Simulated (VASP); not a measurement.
# HfSiO4 (I4_1/amd) in VASP: notebook, part 2 of 2

VASP 6.6.1.

## 3. Relaxation of cell and atoms, LDA

This run uses another cell than the first one, of 10.67 Å³/atom.

INCAR

```
ALGO     = Normal         # electronic algorithm
EDIFF    = 1E-7           # SCF threshold, eV
EDIFFG   = -0.002         # ionic threshold
ENCUT    = 600            # plane-wave cutoff, eV
GGA      = CA             # functional
GGA_COMPAT= False        
IBRION   = 2              # ionic algorithm
ISIF     = 3              # what is computed and relaxed
ISMEAR   = 0              # smearing method
LASPH    = True           # aspherical terms in the spheres
LCHARG   = False          # write CHGCAR
LREAL    = False          # projectors in reciprocal space
LWAVE    = False          # write WAVECAR
NELM     = 120            # most SCF steps
NELMIN   = 4            
NSW      = 100            # ionic steps
PREC     = Accurate       # precision mode
SIGMA    = 0.02           # smearing width, eV
```

KPOINTS

```
k-points
0
Gamma
  6 6 6
```

POSCAR

```
HfSiO4
1.0
   -3.2767016800      3.2767016800      2.9822469600
    3.2767016800     -3.2767016800      2.9822469600
    3.2767016800      3.2767016800     -2.9822469600
Hf Si O
2 2 8
Direct
    0.0000000000      0.0000000000      0.0000000000
    0.7500000000      0.2500000000      0.5000000000
    0.2500000000      0.7500000000      0.5000000000
    0.5000000000      0.5000000000      0.0000000000
    0.1340875500      0.3192007700      0.8148867800
    0.0692007700      0.7543139900      0.6851132200
    0.0692007700      0.3840875500      0.3148867800
    0.5043139900      0.3192007700      0.1851132200
    0.6807992300      0.4956860100      0.8148867800
    0.6159124500      0.9307992300      0.6851132200
    0.2456860100      0.9307992300      0.3148867800
    0.6807992300      0.8659124500      0.1851132200
```

Potentials or basis: VASP PAW LDA potentials, release 64 (Hf_pv, Si, O).

Launch:

```bash
cat potpaw_LDA.64/Hf_pv/POTCAR potpaw_LDA.64/Si/POTCAR potpaw_LDA.64/O/POTCAR > POTCAR
mpirun -np 1 vasp_std > vasp.out
```

OUTCAR:

```text
EDIFF = 1E-7
   EDIFFG = -0.002
   ENCUT = 600
   GGA = CA
   IBRION = 2
   ISIF = 3
   ISMEAR = 0
   LASPH = True
   LREAL = False
   NELM = 120
   NELMIN = 4
   NSW = 100
   PREC = Accurate

 ion  position               nearest neighbor table
   1  0.000  0.000  0.000-   7 2.10  10 2.10   6 2.10  11 2.10   5 2.26  12 2.26   8 2.26   9 2.26
                             4 2.98   4 2.98   2 3.60   2 3.60   2 3.60   2 3.60
   2  0.750  0.250  0.500-   5 2.10  12 2.10   9 2.10   8 2.10  10 2.26   7 2.26   6 2.26  11 2.26
                             3 2.98   3 2.98   1 3.60   1 3.60   1 3.60   1 3.60
   3  0.250  0.750  0.500-   6 1.62  11 1.62  10 1.62   7 1.62   2 2.98   2 2.98
   4  0.500  0.500  0.000-   8 1.62   9 1.62   5 1.62  12 1.62   1 2.98   1 2.98
   5  0.134  0.319  0.815-   4 1.62   2 2.10   1 2.26
   6  0.069  0.754  0.685-   3 1.62   1 2.10   2 2.26
   7  0.069  0.384  0.315-   3 1.62   1 2.10   2 2.26
   8  0.504  0.319  0.185-   4 1.62   2 2.10   1 2.26
   9  0.681  0.496  0.815-   4 1.62   2 2.10   1 2.26
  10  0.616  0.931  0.685-   3 1.62   1 2.10   2 2.26
  11  0.246  0.931  0.315-   3 1.62   1 2.10   2 2.26
  12  0.681  0.866  0.185-   4 1.62   2 2.10   1 2.26

  LATTYP: Found a body centered tetragonal cell.
 ALAT       =     6.5534033600
 C/A-ratio  =     0.9101368544

  Lattice vectors:

[... 212 lines left out ...]
  external PRESSURE =     -53.3427906 kB  Pullay stress =       0.0000000 kB
[... 119 lines left out ...]
  FREE ENERGIE OF THE ION-ELECTRON SYSTEM (eV)
  ---------------------------------------------------
  free  energy   TOTEN  =      -119.1026033421 eV

  energy  without entropy=     -119.1026033421  energy(sigma->0) =     -119.10260334

[... ionic steps 4 to 10 ...]

--------------------------------------- Ionic step       11  -------------------------------------------

 number of electron      76.0000012 magnetization

------------------------ aborting loop because EDIFF is reached ----------------------------------------
[... 87 lines left out ...]
--------------------------------------- Ionic step       13  -------------------------------------------

 number of electron      76.0000012 magnetization

 Free energy of the ion-electron system (eV)
  ---------------------------------------------------
  ext. energy  EPLUGINS =         0.00000000
  ---------------------------------------------------
  free energy    TOTEN  =      -119.10471111 eV

  energy without entropy =     -119.10471111  energy(sigma->0) =     -119.10471111

 E-fermi :   3.4983     XC(G=0): -11.7520

 val. band max:        3.3248406526   @ k =   0.0000   0.0000   0.0000
 cond. band min:       8.7487506218   @ k =   0.5000   0.5000  -0.0000
 fundamental gap:      5.4239099692
 Fermi energy:         3.4983124290

 k-point     1 :       0.0000    0.0000    0.0000
  band No.  band energies     occupation
      1     -25.5963      2.00000
      2     -25.5963      2.00000
      3     -25.5006      2.00000
      4     -25.4880      2.00000
      5     -25.3767      2.00000
      6     -25.3767      2.00000
[... 1141 lines left out ...]
     44      10.8367      0.00000
     45      11.4602      0.00000

 [... further k-points ...]
[... 5 lines left out ...]
  --------------------------------------------------------------------------------------
  -------------------------------------------------------------------------------------
  Total       -0.0018898     -0.0018898     -0.0024811      0.0000000      0.0000000      0.0000000
  in kB       -0.0241921     -0.0241921     -0.0317612      0.0000000      0.0000000      0.0000000
  external PRESSURE =      -0.0267151 kB  Pullay stress =       0.0000000 kB
[... 27 lines left out ...]
  FREE ENERGIE OF THE ION-ELECTRON SYSTEM (eV)
  ---------------------------------------------------
  free  energy   TOTEN  =      -119.1047111101 eV

  energy  without entropy=     -119.1047111101  energy(sigma->0) =     -119.10471111

 reached required accuracy - stopping structural energy minimisation
```

CONTCAR:

```text
HfSiO4
   1.00000000000000
    -3.2522108503429030    3.2522108503429030    2.9582351720138944
     3.2522108503429030   -3.2522108503429030    2.9582351720138944
     3.2522108503429030    3.2522108503429030   -2.9582351720138944
  Hf              Si              O
     2     2     8
Direct
     0.0000000000000000    0.0000000000000000    0.0000000000000000
     0.7500000000000000    0.2500000000000000    0.5000000000000000
     0.2500000000000000    0.7500000000000000    0.5000000000000000
     0.5000000000000000    0.5000000000000000    0.0000000000000000
     0.1319871399797052    0.3175055014216641    0.8144816385580480
     0.0675055014216642    0.7530238628636161    0.6855183614419520
     0.0675055014216642    0.3819871399797052    0.3144816385580481
     0.5030238628636161    0.3175055014216641    0.1855183614419519
     0.6824944985783357    0.4969761371363839    0.8144816385580480
     0.6180128600202948    0.9324944985783357    0.6855183614419520
     0.2469761371363839    0.9324944985783357    0.3144816385580481
     0.6824944985783357    0.8680128600202948    0.1855183614419519

  0.00000000E+00  0.00000000E+00  0.00000000E+00
  0.00000000E+00  0.00000000E+00  0.00000000E+00
  0.00000000E+00  0.00000000E+00  0.00000000E+00
  0.00000000E+00  0.00000000E+00  0.00000000E+00
  0.00000000E+00  0.00000000E+00  0.00000000E+00
  0.00000000E+00  0.00000000E+00  0.00000000E+00
  0.00000000E+00  0.00000000E+00  0.00000000E+00
  0.00000000E+00  0.00000000E+00  0.00000000E+00
  0.00000000E+00  0.00000000E+00  0.00000000E+00
  0.00000000E+00  0.00000000E+00  0.00000000E+00
  0.00000000E+00  0.00000000E+00  0.00000000E+00
  0.00000000E+00  0.00000000E+00  0.00000000E+00
```

Run time: 19 min. Hardware: 1 thread of AMD EPYC 9R45 (Zen 5), shared host; peak memory 0.35 GiB.

Results:

```
Free energy                           : -119.1047 eV
Relaxed volume                        : 10.43 Å³/atom
Relaxed cell                          : a = 5.469 Å, b = 5.469 Å, c = 5.469 Å, α = 107.02°, β = 107.02°, γ = 114.50°
Space group after relaxing (to 0.1 Å) : I4_1/amd (No. 141)
Energy gained by relaxing             : 5.1 meV/atom
Ionic steps                           : 13
Pressure after relaxing               : 0.0 GPa
Band gap on the k mesh                : 5.42 eV (least direct gap 5.82 eV)
```

Step by step:
| step | energy change (eV) | largest force (eV/Å) | pressure (GPa) | volume (Å³) |
| --- | --- | --- | --- | --- |
| 1 | 0.0000 | 0.2911 | -5.33 | 128.08 |
| 2 | 0.0238 | 0.0762 | 7.75 | 121.60 |
| 3 | -0.0596 | 0.1423 | 0.33 | 125.05 |
| 4 | -0.0596 | 0.1393 | 0.45 | 124.99 |
| 5 | -0.0575 | 0.2393 | -0.43 | 125.19 |
| 6 | -0.0612 | 0.0392 | 0.09 | 125.07 |
| 7 | -0.0615 | 0.0205 | -0.07 | 125.17 |
| 8 | -0.0616 | 0.0118 | -0.17 | 125.22 |
| 9 | -0.0617 | 0.0140 | 0.14 | 125.09 |
| 10 | -0.0617 | 0.0092 | 0.03 | 125.14 |
| 11 | -0.0617 | 0.0101 | 0.00 | 125.15 |
| 12 | -0.0617 | 0.0034 | 0.01 | 125.15 |
| 13 | -0.0617 | 0.0006 | 0.00 | 125.16 |

Final structure:
```
Hf Si O
1.0
    -3.25221    3.25221    2.95824
     3.25221   -3.25221    2.95824
     3.25221    3.25221   -2.95824
Hf Si O
2 2 8
Direct
  0.00000 0.00000 0.00000
  0.75000 0.25000 0.50000
  0.25000 0.75000 0.50000
  0.50000 0.50000 0.00000
  0.13199 0.31751 0.81448
  0.06751 0.75302 0.68552
  0.06751 0.38199 0.31448
  0.50302 0.31751 0.18552
  0.68249 0.49698 0.81448
  0.61801 0.93249 0.68552
  0.24698 0.93249 0.31448
  0.68249 0.86801 0.18552
```

Levels at points of the mesh, in eV from the valence-band top:
| k point | band 34 | band 35 | band 36 | band 37 | band 38 | band 39 | band 40 | band 41 | band 42 | band 43 |
| --- | --- | --- | --- | --- | --- | --- | --- | --- | --- | --- |
| (0.00, 0.00, 0.00) | -0.63 | -0.58 | -0.55 | -0.55 | 0.00 | 5.87 | 6.21 | 6.21 | 6.35 | 6.35 |
| (0.50, 0.00, 0.00) | -1.16 | -0.98 | -0.87 | -0.28 | -0.17 | 5.74 | 5.90 | 6.73 | 6.93 | 7.05 |
| (0.50, 0.50, 0.00) | -1.03 | -0.97 | -0.97 | -0.65 | -0.65 | 5.42 | 5.42 | 6.63 | 6.63 | 6.69 |
| (0.50, 0.50, 0.50) | -1.39 | -1.15 | -1.15 | -0.84 | -0.84 | 6.42 | 6.42 | 6.76 | 6.76 | 6.93 |

Caveat: spin-orbit coupling is left out, which moves the levels of the heavy elements. A k mesh can miss the band edges.
